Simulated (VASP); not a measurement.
Here is a VASP 6.6.1 calculation.

INCAR

```
SYSTEM = P3O2
  ALGO = Normal
  EDIFF = 1E-6
  ENCUT = 1340
  GGA = PE
  GGA_COMPAT = .False.
  ISIF = 2
  ISMEAR = 0
  LASPH = .True.
  LCHARG = .False.
  LREAL = .False.
  LWAVE = .False.
  NBANDS = 22
  NELM = 120
  PREC = Accurate
  SIGMA = 0.1
```

File KPOINTS:

```
k-points
0
Gamma
  6 6 4
  0 0 0
```

POSCAR

```
P3O2
1.0
    3.0535967321      0.0000000000      0.0000000000
   -1.5267983660      2.6444923429      0.0000000000
    0.0000000000      0.0000000000     10.8535465206
P O
3 2
Direct
    0.0000000000      0.0000000000      0.0000000000
    0.3333333333      0.6666666667      0.5599466768
    0.6666666667      0.3333333333      0.4400533232
    0.3333333333      0.6666666667      0.0813717439
    0.6666666667      0.3333333333      0.9186282561
```

Potentials or basis: VASP PAW PBE potentials, release 64 (P, O_h).

The run is started by

```bash
$ cat potpaw_PBE.64/P/POTCAR potpaw_PBE.64/O_h/POTCAR > POTCAR
$ mpirun -np 1 vasp_std > vasp.out
```

(1) Estimate the band gap on the k mesh.

(2) Estimate the largest force.

(3) Estimate the pressure.

Answers

(1) zero (an odd number of electrons rules out a gap without spin polarisation).

(2) 0.067 eV/Å.

(3) -0.2 GPa.

Caveat: the k points lie up to 0.40 Å⁻¹ apart, too coarse for converged energies and pressures of a metal; this functional lacks dispersion, which binds layers or chains, so the pressure and a relaxed spacing across them are unreliable; an odd number of electrons without spin polarisation forces a metal; a magnetic or distorted state may lie lower.

The PBE single point behind this (5 atoms in its input) took 2.8 min (wall time) on one MPI rank of AMD EPYC 7R13 (Zen 3). The host was shared with other jobs.
